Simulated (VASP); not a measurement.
Set up this calculation in VASP 6.6.1, as the native input.

* Task: single point
* Functional: PBE
* Potentials or basis: VASP PAW PBE potentials, release 64 (Sn_d, Te)
* Cutoff: 520 eV
* k mesh: 12 × 12 × 12
* Occupations: fermi-dirac, width 0.08 eV
* Spin: no spin polarisation
* Dipole correction: no
* k mesh for the DOS: 18 × 18 × 18
* Occupations for the DOS: tetrahedron
* Further INCAR settings: ALGO = Normal; EDIFF = 1e-07; NBANDS = 17

SnTe (zincblende type):

```
CELL_PARAMETERS angstrom
0.00000 3.60628 3.60628
3.60628 0.00000 3.60628
3.60628 3.60628 0.00000
ATOMIC_POSITIONS crystal
Sn 0.00000 0.00000 0.00000
Te 0.25000 0.25000 0.25000
```

These files were run (other wordings do the same):

POSCAR

```
SnTe
1.0
    0.0000000000      3.6062798297      3.6062798297
    3.6062798297      0.0000000000      3.6062798297
    3.6062798297      3.6062798297      0.0000000000
Sn Te
1 1
Direct
    0.0000000000      0.0000000000      0.0000000000
    0.2500000000      0.2500000000      0.2500000000
```

INCAR.step1

```
SYSTEM = SnTe
PREC = Accurate ; ENCUT = 520
EDIFF = 1E-7 ; ISMEAR = -1
SIGMA = 0.08 ; LREAL = .FALSE.
LASPH = .TRUE. ; NELM = 60
ALGO = Normal ; ISIF = 2
LWAVE = .FALSE. ; LCHARG = .TRUE.
GGA = PE ; NBANDS = 17
```

KPOINTS.step1

```
regular mesh
0
G
  12 12 12
  0 0 0
```

INCAR.step2

```
SYSTEM = SnTe
PREC = Accurate ; ENCUT = 520
EDIFF = 1E-7 ; ISMEAR = -5
SIGMA = 0.08 ; LREAL = .FALSE.
LASPH = .TRUE. ; NELM = 60
ALGO = Normal ; ISIF = 2
LWAVE = .FALSE. ; LCHARG = .FALSE.
GGA = PE ; LORBIT = 10
NBANDS = 17 ; NEDOS = 2001
ICHARG = 11
```

KPOINTS.step2

```
regular mesh
0
G
  18 18 18
  0 0 0
```

Potentials or basis: VASP PAW PBE potentials, release 64 (Sn_d, Te).

Run with:

```console
$ cat potpaw_PBE.64/Sn_d/POTCAR potpaw_PBE.64/Te/POTCAR > POTCAR
$ cp INCAR.step1 INCAR
$ cp KPOINTS.step1 KPOINTS
$ mpirun -np 1 vasp_std > vasp.out
$ cp INCAR.step2 INCAR
$ cp KPOINTS.step2 KPOINTS
$ mpirun -np 1 vasp_std > vasp.out
```

Results of the run:

* Valence electrons inside the program's atomic spheres: Sn 12.05; Te 3.37

Run time: 4.7 min on 1 thread of Intel(R) Xeon(R) Platinum 8259CL CPU @ 2.50GHz (Skylake/Cascade Lake), with other jobs on the host, peak memory 0.46 GiB.
